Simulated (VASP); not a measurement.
# AlGa2As3 (P3m1) in VASP: further runs

Runs on AlGa2As3. Level: PBE. Tasks: single point.

Everything below comes from runs of VASP 6.6.1. Logs are shortened: lines on timing, memory, paths and dates and some standing lists are left out, and cuts for length are marked.

## (1) The cell of the first run

It takes space group P3m1 (No. 156, trigonal). The conventional cell has a = 4.059 Å, b = 4.059 Å, c = 9.940 Å, α = 90.00°, β = 90.00°, γ = 120.00°. Al (site symmetry 3m) has 4 As at 2.48 Å within 3.3 Å. Ga (site symmetry 3m) has 4 As at 2.49 Å within 3.3 Å. Ga (site symmetry 3m) has 4 As at 2.48 to 2.49 Å within 3.3 Å. As (site symmetry 3m) has 4 Ga at 2.48 to 2.49 Å within 3.3 Å. As (site symmetry 3m) has 1 Al at 2.48 Å and 3 Ga at 2.49 Å within 3.3 Å. Within 3.3 Å of As (site symmetry 3m) lie 3 Al at 2.48 Å and 1 Ga at 2.49 Å.

## (2) Single point, PBE

INCAR reads:

```
PREC = Accurate
ENCUT = 500
EDIFF = 1E-6
ISMEAR = 0
SIGMA = 0.02
LREAL = False
LASPH = True
NELM = 120
ALGO = Normal
ISIF = 2
LWAVE = False
LCHARG = False
GGA = PE
NBANDS = 31
GGA_COMPAT = False
```

KPOINTS reads:

```
regular mesh
0
Gamma
  12 12 4
```

POSCAR reads:

```
AlGa2As3
1.0
    4.0590980090      0.0000000000      0.0000000000
   -2.0295490045      3.5152819922      0.0000000000
    0.0000000000      0.0000000000      9.9397769000
Al Ga As
1 2 3
Direct
    0.3333333333      0.6666666667      0.6671640000
    0.0000000000      0.0000000000      0.9997730000
    0.6666666667      0.3333333333      0.3332700000
    0.6666666667      0.3333333333      0.0833550000
    0.3333333333      0.6666666667      0.4174020000
    0.0000000000      0.0000000000      0.7490350000
```

Potentials or basis: VASP PAW PBE potentials, release 64 (Al, Ga_d, As).

On the command line:

```
$ cat potpaw_PBE.64/Al/POTCAR potpaw_PBE.64/Ga_d/POTCAR potpaw_PBE.64/As/POTCAR > POTCAR
$ mpirun -np 1 vasp_std > vasp.out
```

OUTCAR:

```text
PREC = Accurate
   ENCUT = 500
   EDIFF = 1E-6
   ISMEAR = 0
   LREAL = False
   LASPH = True
   NELM = 120
   ISIF = 2
   GGA = PE

 ion  position               nearest neighbor table
   1  0.333  0.667  0.667-   6 2.48   6 2.48   6 2.48   5 2.48
   2  0.000  0.000  1.000-   4 2.49   4 2.49   4 2.49   6 2.49
   3  0.667  0.333  0.333-   4 2.48   5 2.49   5 2.49   5 2.49
   4  0.667  0.333  0.083-   3 2.48   2 2.49   2 2.49   2 2.49
   5  0.333  0.667  0.417-   1 2.48   3 2.49   3 2.49   3 2.49
   6  0.000  0.000  0.749-   1 2.48   1 2.48   1 2.48   2 2.49

  LATTYP: Found a hexagonal cell.
 ALAT       =     4.0590980090
 C/A-ratio  =     2.4487649419

  Lattice vectors:

 A1 = (   4.0590980090,   0.0000000000,   0.0000000000)
 A2 = (  -2.0295490045,   3.5152819922,   0.0000000000)
 A3 = (   0.0000000000,   0.0000000000,   9.9397769000)

Analysis of symmetry for initial positions (statically):
=====================================================================
 Subroutine PRICEL returns:
 Original cell was already a primitive cell.

 Routine SETGRP: Setting up the symmetry group for a
 hexagonal supercell.

 Subroutine GETGRP returns: Found  6 space group operations
 (whereof  6 operations were pure point group operations)
 out of a pool of 24 trial point group operations.

The static configuration has the point symmetry C_3v.

Analysis of symmetry for dynamics (positions and initial velocities):
=====================================================================
 Subroutine PRICEL returns:
 Original cell was already a primitive cell.

 Routine SETGRP: Setting up the symmetry group for a
 hexagonal supercell.

 Subroutine GETGRP returns: Found  6 space group operations
 (whereof  6 operations were pure point group operations)
 out of a pool of 24 trial point group operations.

The dynamic configuration has the point symmetry C_3v.

 Subroutine INISYM returns: Found  6 space group operations
 (whereof  6 operations are pure point group operations),
 and found     1 'primitive' translations

----------------------------------------------------------------------------------------

                                     Primitive cell

  volume of cell :     141.8294

  direct lattice vectors                    reciprocal lattice vectors
     4.059098009  0.000000000  0.000000000     0.246360151  0.142236100  0.000000000
    -2.029549005  3.515281992  0.000000000     0.000000000  0.284472199  0.000000000
     0.000000000  0.000000000  9.939776900     0.000000000  0.000000000  0.100605880

[... 96 lines left out ...]
   NFREE  =      0    steps in history (QN), initial steepest desc. (CG)
   ISIF   =      2    stress and relaxation
   ISYM   =      2    0-nonsym 1-usesym 2-fastsym
   POTIM  = 0.5000    time-step for ionic-motion
   TEBEG  =    0.0;   TEEND  =   0.0 temperature during run
   PSTRESS=    0.0 pullay stress
   NELECT =      44.0000    total number of electrons
   NUPDOWN=      -1.0000    fix difference up-down
   EMIN   =  10.00;   EMAX   =-10.00  energy-range for DOS
   EFERMI =   0.00;   METHOD = LEGACY
   ISMEAR =     0;   SIGMA  =   0.02  broadening in eV -4-tet -1-fermi 0-gaus
   EFERMI_NEDOS =   21; number of points for ismear=-14 and -15
   IALGO  =     38    algorithm
   IMIX   =      4    mixing-type and parameters
     AMIX     =   0.40;   BMIX     =  1.00
     AMIX_MAG =   1.60;   BMIX_MAG =  1.00
  volume/ion in A,a.u.               =      23.64       159.52
  Fermi-wavevector in a.u.,A,eV,Ry     =   1.108248  2.094285 16.710860  1.228214
  Thomas-Fermi vector in A             =   2.244773
   LORBIT       =      0    0 simple, 1 ext, 2 COOP (PROOUT), +10 PAW based schemes
   GGA     = PE    functional components
   LHFCALC =     F    Hartree Fock is set to
   AEXX    =    0.0000 exact exchange contribution
   IVDW    =     0    specifies the selected vdW correction
   LEPSILON=     F    determine dielectric tensor
   LRPA    =     F    only Hartree local field effects (RPA)
 non-spin polarized calculation
 Gauss-broadening in eV      SIGMA  =   0.02
  energy-cutoff  :      500.00
  volume of cell :      141.83
 maximum number of plane-waves:      3631
 NGX is ok and might be reduce to    30

 number of electron      43.9999983 magnetization

 Free energy of the ion-electron system (eV)
  ---------------------------------------------------
  ext. energy  EPLUGINS =         0.00000000
  ---------------------------------------------------
  free energy    TOTEN  =       -25.92983613 eV

  energy without entropy =      -25.92983613  energy(sigma->0) =      -25.92983613

 E-fermi :   3.6332     XC(G=0):  -9.2177

 val. band max:        3.5401934583   @ k =   0.0000   0.0000   0.0000
 cond. band min:       4.0741630437   @ k =   0.0000   0.0000   0.0000
 fundamental gap:      0.5339695854
 Fermi energy:         3.6331505521

 k-point     1 :       0.0000    0.0000    0.0000
  band No.  band energies     occupation
      1     -11.1249      2.00000
      2     -11.0907      2.00000
      3     -11.0717      2.00000
      4     -11.0717      2.00000
      5     -11.0600      2.00000
      6     -11.0600      2.00000
[... 805 lines left out ...]
     30       8.6199      0.00000
     31       8.6255      0.00000

 [... further k-points ...]

------------------------ aborting loop because EDIFF is reached ----------------------------------------

  FORCE on cell =-STRESS in cart. coord.  units (eV):
  Direction    XX          YY          ZZ          XY          YZ          ZX
  --------------------------------------------------------------------------------------
  -------------------------------------------------------------------------------------
  Total        0.1399184      0.1399184      0.1459635      0.0000000      0.0000000     -0.0000000
  in kB        1.5805895      1.5805895      1.6488783      0.0000000      0.0000000     -0.0000000
  external PRESSURE =       1.6033524 kB  Pullay stress =       0.0000000 kB

 VOLUME and BASIS-vectors are now :
 -----------------------------------------------------------------------------
  energy-cutoff  :      500.00
  volume of cell :      141.83
      direct lattice vectors                 reciprocal lattice vectors
     4.059098009  0.000000000  0.000000000     0.246360151  0.142236100  0.000000000
    -2.029549005  3.515281992  0.000000000     0.000000000  0.284472199  0.000000000
     0.000000000  0.000000000  9.939776900     0.000000000  0.000000000  0.100605880

 POSITION                                       TOTAL-FORCE (eV/Angst)
 -----------------------------------------------------------------------------------
     -0.00000      2.34352      6.63146         0.000000     -0.000000      0.000027
      0.00000      0.00000      9.93752         0.000000     -0.000000      0.002710
      2.02955      1.17176      3.31263        -0.000000     -0.000000      0.002226
      2.02955      1.17176      0.82853        -0.000000      0.000000     -0.001982
     -0.00000      2.34352      4.14888         0.000000     -0.000000      0.001706
      0.00000      0.00000      7.44524         0.000000     -0.000000     -0.004686
 -----------------------------------------------------------------------------------
    total drift:                               -0.000001      0.000002     -0.000544

  FREE ENERGIE OF THE ION-ELECTRON SYSTEM (eV)
  ---------------------------------------------------
  free  energy   TOTEN  =       -25.9298361333 eV

  energy  without entropy=      -25.9298361333  energy(sigma->0) =      -25.92983613
```

It took 4.1 min on 1 thread of Oxide Virtual Turin-like, shared host; peak memory 0.37 GiB.

Results:

| Property | Result |
| --- | --- |
| Free energy | -25.9298 eV |
| Pressure | 0.2 GPa |
| Largest force | 0.005 eV/Å |
| Band gap on the k mesh | 0.53 eV |

Forces in eV/Å, atoms in the order of the input:
```
Al   0.000  0.000  0.000
Ga   0.000  0.000  0.003
Ga   0.000  0.000  0.002
As   0.000  0.000 -0.002
As   0.000  0.000  0.002
As   0.000  0.000 -0.005
```

Levels at points of the mesh, in eV from the valence-band top:
```
           k point  band 20  band 21  band 22  band 23  band 24  band 25
(0.00, 0.00, 0.00)    -0.03     0.00     0.00     0.53     1.22     1.85
(0.50, 0.00, 0.00)    -2.29    -1.49    -1.41     1.49     1.80     2.34
(0.00, 0.00, 0.50)    -0.43    -0.23    -0.23     1.11     1.56     2.19
(0.50, 0.00, 0.50)    -2.10    -1.00    -1.00     1.17     1.89     2.05
```

Caveat: semilocal functionals underestimate gaps, and a narrow one can read as zero.

## (3) Single point, PBE

INCAR reads:

```
SYSTEM = AlGa2As3
PREC = Accurate
ENCUT = 500
EDIFF = 1E-6
ISMEAR = 0
SIGMA = 0.01
LREAL = .FALSE.
LASPH = .TRUE.
NELM = 120
ALGO = Normal
ISIF = 2
LWAVE = .FALSE.
LCHARG = .FALSE.
GGA = PE
NBANDS = 31
GGA_COMPAT = .FALSE.
```

KPOINTS reads:

```
regular mesh
0
G
  12 12 4
  0 0 0
```

POSCAR reads:

```
AlGa2As3
1.0
    4.0591382169      0.0000000000      0.0000000000
   -2.0295691085      3.5153168133      0.0000000000
    0.0000000000      0.0000000000      9.9399130650
Al Ga As
1 2 3
Direct
    0.3333333333      0.6666666667      0.6671670099
    0.0000000000      0.0000000000      0.9997799496
    0.6666666667      0.3333333333      0.3332872994
    0.6666666667      0.3333333333      0.0833483305
    0.3333333333      0.6666666667      0.4173956313
    0.0000000000      0.0000000000      0.7490207794
```

Potentials or basis: VASP PAW PBE potentials, release 64 (Al, Ga_d, As).

On the command line:

```
$ cat potpaw_PBE.64/Al/POTCAR potpaw_PBE.64/Ga_d/POTCAR potpaw_PBE.64/As/POTCAR > POTCAR
$ mpirun -np 1 vasp_std > vasp.out
```

It took 4.4 min on 1 thread of Oxide Virtual Turin-like, shared host; peak memory 0.37 GiB.

The run converged. Its results:

| Quantity | Value |
| --- | --- |
| Free energy | -25.9298 eV |
| Pressure | 0.2 GPa |
| Largest force | 0.003 eV/Å |
| Band gap on the k mesh | 0.53 eV |

Forces on the atoms (eV/Å):
```
Al   0.000  0.000 -0.001
Ga   0.000  0.000  0.001
Ga   0.000  0.000  0.000
As   0.000  0.000  0.000
As   0.000  0.000  0.003
As   0.000  0.000 -0.003
```

Levels at points of the mesh, in eV from the valence-band top:
| k point | band 19 | band 20 | band 21 | band 22 | band 23 | band 24 | band 25 | band 26 |
| --- | --- | --- | --- | --- | --- | --- | --- | --- |
| (0.00, 0.00, 0.00) | -0.74 | -0.03 | 0.00 | 0.00 | 0.53 | 1.22 | 1.85 | 3.86 |
| (0.50, 0.00, 0.00) | -2.39 | -2.29 | -1.49 | -1.41 | 1.49 | 1.80 | 2.34 | 2.60 |
| (0.00, 0.00, 0.50) | -0.43 | -0.43 | -0.23 | -0.23 | 1.11 | 1.56 | 2.19 | 4.29 |
| (0.50, 0.00, 0.50) | -2.15 | -2.10 | -1.00 | -1.00 | 1.17 | 1.89 | 2.05 | 3.39 |

Caveat: semilocal functionals underestimate gaps, and a narrow one can read as zero.
